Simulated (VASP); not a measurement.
# AgBr (Fm-3m) in VASP: a series of runs

The runs below take AgBr through single point, with revPBE+D3(BJ), PBE, RPBE+D4.

Everything below comes from runs of VASP 6.6.1. Logs are shortened: lines on timing, memory, paths and dates and some standing lists are left out, and cuts for length are marked.

## Step 1: The cell of the first run

The structure is cubic, space group Fm-3m (No. 225). The conventional cell has a = 5.712 Å, b = 5.712 Å, c = 5.712 Å, α = 90.00°, β = 90.00°, γ = 90.00°. Within 3.8 Å of Ag (site symmetry m-3m) lie 6 Br at 2.86 Å. Br (site symmetry m-3m) has 6 Ag at 2.86 Å within 3.8 Å.

## Step 2: Single point, revPBE+D3(BJ)

INCAR

```
ALGO = Normal
EDIFF = 1E-6
ENCUT = 500
GGA = RE
GGA_COMPAT = False
ISIF = 2
ISMEAR = -1
IVDW = 12
LASPH = True
LCHARG = False
LREAL = False
LWAVE = False
NBANDS = 16
NELM = 120
PREC = Accurate
SIGMA = 0.05
```

KPOINTS

```
k-points
0
Gamma
  8 8 8
```

POSCAR

```
AgBr
1.0
    0.0000000000      2.8562359846      2.8562359846
    2.8562359846      0.0000000000      2.8562359846
    2.8562359846      2.8562359846      0.0000000000
Ag Br
1 1
Direct
    0.0000000000      0.0000000000      0.0000000000
    0.5000000000      0.5000000000      0.5000000000
```

Potentials or basis: VASP PAW PBE potentials, release 64 (Ag, Br).

On the command line:

```
> cat potpaw_PBE.64/Ag/POTCAR potpaw_PBE.64/Br/POTCAR > POTCAR
> mpirun -np 1 vasp_std > vasp.out
```

OUTCAR:

```text
EDIFF = 1E-6
   ENCUT = 500
   GGA = RE
   ISIF = 2
   ISMEAR = -1
   IVDW = 12
   LASPH = True
   LREAL = False
   NELM = 120
   PREC = Accurate
 IVDW          = 12

 ion  position               nearest neighbor table
   1  0.000  0.000  0.000-   2 2.86   2 2.86   2 2.86   2 2.86   2 2.86   2 2.86
   2  0.500  0.500  0.500-   1 2.86   1 2.86   1 2.86   1 2.86   1 2.86   1 2.86

  LATTYP: Found a face centered cubic cell.
 ALAT       =     5.7124719692

  Lattice vectors:

 A1 = (   0.0000000000,   2.8562359846,   2.8562359846)
 A2 = (   2.8562359846,   0.0000000000,   2.8562359846)
 A3 = (   2.8562359846,   2.8562359846,   0.0000000000)

Analysis of symmetry for initial positions (statically):
=====================================================================
 Subroutine PRICEL returns:
 Original cell was already a primitive cell.

 Routine SETGRP: Setting up the symmetry group for a
 face centered cubic supercell.

 Subroutine GETGRP returns: Found 48 space group operations
 (whereof 48 operations were pure point group operations)
 out of a pool of 48 trial point group operations.

The static configuration has the point symmetry O_h .

Analysis of symmetry for dynamics (positions and initial velocities):
=====================================================================
 Subroutine PRICEL returns:
 Original cell was already a primitive cell.

 Routine SETGRP: Setting up the symmetry group for a
 face centered cubic supercell.

 Subroutine GETGRP returns: Found 48 space group operations
 (whereof 48 operations were pure point group operations)
 out of a pool of 48 trial point group operations.

The dynamic configuration has the point symmetry O_h .

 Subroutine INISYM returns: Found 48 space group operations
 (whereof 48 operations are pure point group operations),
 and found     1 'primitive' translations

----------------------------------------------------------------------------------------

                                     Primitive cell

  volume of cell :      46.6028

  direct lattice vectors                    reciprocal lattice vectors
     0.000000000  2.856235985  2.856235985    -0.175055564  0.175055564  0.175055564
     2.856235985  0.000000000  2.856235985     0.175055564 -0.175055564  0.175055564
     2.856235985  2.856235985  0.000000000     0.175055564  0.175055564 -0.175055564

  length of vectors
     4.039327667  4.039327667  4.039327667     0.303205130  0.303205130  0.303205130

  position of ions in fractional coordinates (direct lattice)
     0.000000000  0.000000000  0.000000000
     0.500000000  0.500000000  0.500000000

  ion indices of the primitive-cell ions
   primitive index   ion index
                 1           1
                 2           2

----------------------------------------------------------------------------------------

 KPOINTS: k-points

Automatic generation of k-mesh.
 Grid dimensions read from file:
 generate k-points for:    8    8    8

 Generating k-lattice:

  Cartesian coordinates                     Fractional coordinates (reciprocal lattice)
    -0.021881945  0.021881945  0.021881945     0.125000000  0.000000000  0.000000000
     0.021881945 -0.021881945  0.021881945     0.000000000  0.125000000  0.000000000
     0.021881945  0.021881945 -0.021881945     0.000000000  0.000000000  0.125000000

  Length of vectors
     0.037900641  0.037900641  0.037900641

  Shift w.r.t. Gamma in fractional coordinates (k-lattice)
     0.000000000  0.000000000  0.000000000

 Subroutine IBZKPT returns following result:
 ===========================================

 Found     29 irreducible k-points:

 Following reciprocal coordinates:
            Coordinates               Weight
  0.000000  0.000000  0.000000      1.000000
  0.125000  0.000000  0.000000      8.000000
  0.250000  0.000000  0.000000      8.000000
  0.375000  0.000000  0.000000      8.000000
  0.500000  0.000000  0.000000      4.000000
  0.125000  0.125000  0.000000      6.000000
[... 16 lines left out ...]
  0.500000  0.250000  0.125000     48.000000
 -0.375000  0.250000  0.125000     24.000000
 [... further k-points ...]
   k-points           NKPTS =     29   k-points in BZ     NKDIM =     29   number of bands    NBANDS=     16
   number of dos      NEDOS =    301   number of ions     NIONS =      2
   total plane-waves  NPLWV =  27000
   dimension x,y,z NGX =    30 NGY =   30 NGZ =   30
   dimension x,y,z NGXF=    60 NGYF=   60 NGZF=   60
   ions per type =               1   1
   NGX,Y,Z   is equivalent  to a cutoff of  12.35, 12.35, 12.35 a.u.
   NGXF,Y,Z  is equivalent  to a cutoff of  24.69, 24.69, 24.69 a.u.
 SYSTEM =  unknown system
   PREC   = accura    normal or accurate (medium, high low for compatibility)
   ISTART =      0    job   : 0-new  1-cont  2-samecut
   ICHARG =      2    charge: 1-file 2-atom 10-const
   ISPIN  =      1    spin polarized calculation?
   LNONCOLLINEAR =      F non collinear calculations
   LSORBIT =      F    spin-orbit coupling
   LASPH  =      T    aspherical Exc in radial PAW
   ENCUT  =  500.0 eV  36.75 Ry    6.06 a.u.   7.36  7.36  7.36*2*pi/ulx,y,z
   NELM   =    120;   NELMIN=  2; NELMDL= -5     # of ELM steps
   EDIFF  = 0.1E-05   stopping-criterion for ELM
   LREAL  =      F    real-space projection
   EDIFFG = 0.1E-04   stopping-criterion for IOM
   NSW    =      0    number of steps for IOM
   IBRION =     -1    ionic relax: 0-MD 1-quasi-New 2-CG
   NFREE  =      0    steps in history (QN), initial steepest desc. (CG)
   ISIF   =      2    stress and relaxation
   ISYM   =      2    0-nonsym 1-usesym 2-fastsym
   POTIM  = 0.5000    time-step for ionic-motion
   TEBEG  =    0.0;   TEEND  =   0.0 temperature during run
   PSTRESS=    0.0 pullay stress
   NELECT =      18.0000    total number of electrons
   NUPDOWN=      -1.0000    fix difference up-down
   EMIN   =  10.00;   EMAX   =-10.00  energy-range for DOS
   EFERMI =   0.00;   METHOD = LEGACY
   ISMEAR =    -1;   SIGMA  =   0.05  broadening in eV -4-tet -1-fermi 0-gaus
   EFERMI_NEDOS =   21; number of points for ismear=-14 and -15
   IALGO  =     38    algorithm
   IMIX   =      4    mixing-type and parameters
     AMIX     =   0.40;   BMIX     =  1.00
     AMIX_MAG =   1.60;   BMIX_MAG =  1.00
  volume/ion in A,a.u.               =      23.30       157.25
  Fermi-wavevector in a.u.,A,eV,Ry     =   1.192234  2.252996 19.339626  1.421422
  Thomas-Fermi vector in A             =   2.328277
   LORBIT       =      0    0 simple, 1 ext, 2 COOP (PROOUT), +10 PAW based schemes
   GGA     = RE    functional components
   LHFCALC =     F    Hartree Fock is set to
   AEXX    =    0.0000 exact exchange contribution
   IVDW    =    12    specifies the selected vdW correction
   LEPSILON=     F    determine dielectric tensor
   LRPA    =     F    only Hartree local field effects (RPA)
 non-spin polarized calculation
  energy-cutoff  :      500.00
  volume of cell :       46.60
 maximum number of plane-waves:      1243
 NGX is ok and might be reduce to    30
   NGX = 15   NGY = 15   NGZ = 15

 number of electron      18.0000000 magnetization

 Free energy of the ion-electron system (eV)
  ---------------------------------------------------
  ext. energy  EPLUGINS =         0.00000000
  ---------------------------------------------------
  free energy    TOTEN  =        -4.29755588 eV

  energy without entropy =       -4.29755004  energy(sigma->0) =       -4.29755296

 E-fermi :   4.3573     XC(G=0):  -9.7888

 val. band max:        3.8895731089   @ k =   0.5000   0.0000   0.0000
 cond. band min:       4.6787281686   @ k =   0.0000   0.0000   0.0000
 fundamental gap:      0.7891550597
 Fermi energy:         4.3572513001

 k-point     1 :       0.0000    0.0000    0.0000
  band No.  band energies     occupation
      1     -11.2653      2.00000
      2       1.0481      2.00000
      3       1.0481      2.00000
      4       1.0485      2.00000
      5       1.0485      2.00000
      6       1.0485      2.00000
[... 8 lines left out ...]
     15      15.8452      0.00000
     16      15.8452      0.00000

 k-point     2 :       0.1250    0.0000    0.0000
  band No.  band energies     occupation
      1     -11.2025      2.00000
      2       0.6332      2.00000
      3       0.6332      2.00000
      4       0.6831      2.00000
      5       1.0925      2.00000
      6       1.0925      2.00000
[... 8 lines left out ...]
     15      14.9054      0.00000
     16      15.3675      0.00000

 k-point     3 :       0.2500    0.0000    0.0000
  band No.  band energies     occupation
      1     -11.0438      2.00000
      2      -0.3332      2.00000
      3       0.1053      2.00000
      4       0.1053      2.00000
      5       1.2015      2.00000
      6       1.2015      2.00000
[... 8 lines left out ...]
     15      15.2968      0.00000
     16      15.2968      0.00000

 k-point     4 :       0.3750    0.0000    0.0000
  band No.  band energies     occupation
      1     -10.8738      2.00000
      2      -1.1621      2.00000
      3      -0.2469      2.00000
      4      -0.2469      2.00000
      5       1.3146      2.00000
      6       1.3146      2.00000
[... 8 lines left out ...]
     15      16.3310      0.00000
     16      16.3310      0.00000
[... 324 lines left out ...]
 k-point    22 :       0.3750    0.2500    0.1250
  band No.  band energies     occupation
      1     -10.9443      2.00000
      2      -0.7478      2.00000
      3       0.0453      2.00000
      4       0.4279      2.00000
      5       1.1501      2.00000
      6       1.2927      2.00000
[... 8 lines left out ...]
     15      17.3795      0.00000
     16      18.0632      0.00000

 k-point    23 :       0.5000    0.2500    0.1250
  band No.  band energies     occupation
      1     -10.8211      2.00000
      2      -0.9674      2.00000
      3      -0.2455      2.00000
      4       0.0333      2.00000
      5       1.2462      2.00000
      6       1.3687      2.00000
[... 8 lines left out ...]
     15      17.7083      0.00000
     16      18.0521      0.00000

 k-point    24 :      -0.3750    0.2500    0.1250
  band No.  band energies     occupation
      1     -10.7684      2.00000
      2      -1.0362      2.00000
      3      -0.2770      2.00000
      4      -0.2467      2.00000
      5       1.3142      2.00000
      6       1.3701      2.00000
[... 8 lines left out ...]
     15      16.6069      0.00000
     16      18.2913      0.00000

 [... further k-points ...]

------------------------ aborting loop because EDIFF is reached ----------------------------------------

 Edisp (eV)   -1.44526

 E8    (eV) :    -0.9987

  FORCE on cell =-STRESS in cart. coord.  units (eV):
  Direction    XX          YY          ZZ          XY          YZ          ZX
  --------------------------------------------------------------------------------------
  -------------------------------------------------------------------------------------
  Total      -0.01549    -0.01549    -0.01549     0.00000     0.00000    -0.00000
  in kB      -0.53271    -0.53271    -0.53271     0.00000     0.00000    -0.00000
  external pressure =       -0.53 kB  Pullay stress =        0.00 kB

 VOLUME and BASIS-vectors are now :
 -----------------------------------------------------------------------------
  energy-cutoff  :      500.00
  volume of cell :       46.60
      direct lattice vectors                 reciprocal lattice vectors
     0.000000000  2.856235985  2.856235985    -0.175055564  0.175055564  0.175055564
     2.856235985  0.000000000  2.856235985     0.175055564 -0.175055564  0.175055564
     2.856235985  2.856235985  0.000000000     0.175055564  0.175055564 -0.175055564

 POSITION                                       TOTAL-FORCE (eV/Angst)
 -----------------------------------------------------------------------------------
      0.00000      0.00000      0.00000         0.000000      0.000000      0.000000
      2.85624      2.85624      2.85624        -0.000000     -0.000000     -0.000000
 -----------------------------------------------------------------------------------
    total drift:                               -0.000000      0.000000      0.000000

  FREE ENERGIE OF THE ION-ELECTRON SYSTEM (eV)
  ---------------------------------------------------
  free  energy   TOTEN  =        -5.7428138436 eV

  energy  without entropy=       -5.7428080038  energy(sigma->0) =       -5.74281092
```

Run time: 18 s. Hardware: 1 thread of Intel Xeon Platinum 8375C at 2.90GHz (Ice Lake), shared host; peak memory 0.18 GiB.

What came out:

```
Free energy                : -5.7428 eV
Pressure                   : -0.1 GPa
Band gap on the k mesh     : 0.79 eV (least direct gap 2.78 eV)
Dispersion energy per atom : -0.723 eV
```

Caveat: semilocal functionals underestimate gaps, and a narrow one can read as zero; the PAW data sets were made with another functional, which shifts forces and pressure a little. A k mesh can miss the band edges.

## Step 3: Single point, PBE

This run uses another cell than the first one, of 23.64 Å³/atom.

INCAR

```
ALGO = Normal
EDIFF = 1E-6
ENCUT = 500
GGA = PE
GGA_COMPAT = F
ISIF = 2
ISMEAR = 0
LASPH = T
LCHARG = T
LELF = T
LREAL = F
LVHAR = T
LWAVE = F
NBANDS = 16
NELM = 120
PREC = Accurate
SIGMA = 0.015
```

KPOINTS is that of step 2.

POSCAR

```
AgBr
1.0
    0.0000000000      2.8701500000      2.8701500000
    2.8701500000      0.0000000000      2.8701500000
    2.8701500000      2.8701500000      0.0000000000
Ag Br
1 1
Direct
    0.0000000000      0.0000000000      0.0000000000
    0.5000000000      0.5000000000      0.5000000000
```

Potentials or basis: VASP PAW PBE potentials, release 64 (Ag, Br).

On the command line:

```
> cat potpaw_PBE.64/Ag/POTCAR potpaw_PBE.64/Br/POTCAR > POTCAR
> mpirun -np 1 vasp_std > vasp.out
```

It took 17 s on 1 thread of Intel Xeon Platinum 8375C at 2.90GHz (Ice Lake), shared host; peak memory 0.17 GiB.

The run converged. Its results:

| Quantity | Value |
| --- | --- |
| Free energy | -4.9832 eV |
| Pressure | 2.3 GPa |
| Band gap on the k mesh | 0.67 eV (least direct gap 2.61 eV) |

Levels at points of the mesh, in eV from the valence-band top:
```csv
k point,band 6,band 7,band 8,band 9,band 10,band 11,band 12,band 13
"(0.00, 0.00, 0.00)",-2.80,-1.93,-1.93,-1.93,0.67,9.91,9.91,9.91
"(0.50, 0.00, 0.00)",-2.49,-2.15,0.00,0.00,3.73,6.59,6.76,6.76
"(0.50, 0.50, 0.00)",-2.64,-2.39,-2.39,-2.29,1.60,7.05,9.06,11.05
```

Caveat: semilocal functionals underestimate gaps, and a narrow one can read as zero. A k mesh can miss the band edges.

## Step 4: Single point, PBE

This run uses another cell than the first one, of 23.64 Å³/atom.

INCAR

```
SYSTEM = AgBr
PREC     = Accurate       ! precision mode
ENCUT    = 500            ! plane-wave cutoff, eV
EDIFF    = 1E-6           ! SCF threshold, eV
ISMEAR   = 0              ! smearing method
SIGMA    = 0.023          ! smearing width, eV
LREAL    = .FALSE.        ! projectors in reciprocal space
LASPH    = .TRUE.         ! aspherical terms in the spheres
NELM     = 120            ! most SCF steps
ALGO     = Normal         ! electronic algorithm
ISIF     = 2              ! what is computed and relaxed
LWAVE    = .FALSE.        ! write WAVECAR
LCHARG   = .FALSE.        ! write CHGCAR
GGA      = PE             ! functional
NBANDS   = 16             ! bands
GGA_COMPAT= .FALSE.
```

KPOINTS

```
Automatic mesh
0
G
  8 8 8
  0 0 0
```

POSCAR is that of step 3.

On the command line:

```
> cat potpaw_PBE.64/Ag/POTCAR potpaw_PBE.64/Br/POTCAR > POTCAR
> mpirun -np 1 vasp_std > vasp.out
```

It took 15 s on 1 thread of Intel Xeon Platinum 8375C at 2.90GHz (Ice Lake), shared host; peak memory 0.17 GiB.

Results (log left out):

| Item | Value |
| --- | --- |
| Free energy | -4.9832 eV |
| Pressure | 2.3 GPa |
| Band gap on the k mesh | 0.67 eV (least direct gap 2.61 eV) |

Levels at points of the mesh, in eV from the valence-band top:
```
           k point  band 5  band 6  band 7  band 8  band 9  band 10  band 11  band 12  band 13  band 14
(0.00, 0.00, 0.00)   -2.80   -2.80   -1.93   -1.93   -1.93     0.67     9.91     9.91     9.91    11.14
(0.50, 0.00, 0.00)   -2.49   -2.49   -2.15    0.00    0.00     3.73     6.59     6.76     6.76    12.25
(0.50, 0.50, 0.00)   -2.84   -2.64   -2.39   -2.39   -2.29     1.60     7.05     9.06    11.05    11.05
```

Caveat: semilocal functionals underestimate gaps, and a narrow one can read as zero. A k mesh can miss the band edges.

[end of part 1 of 2]
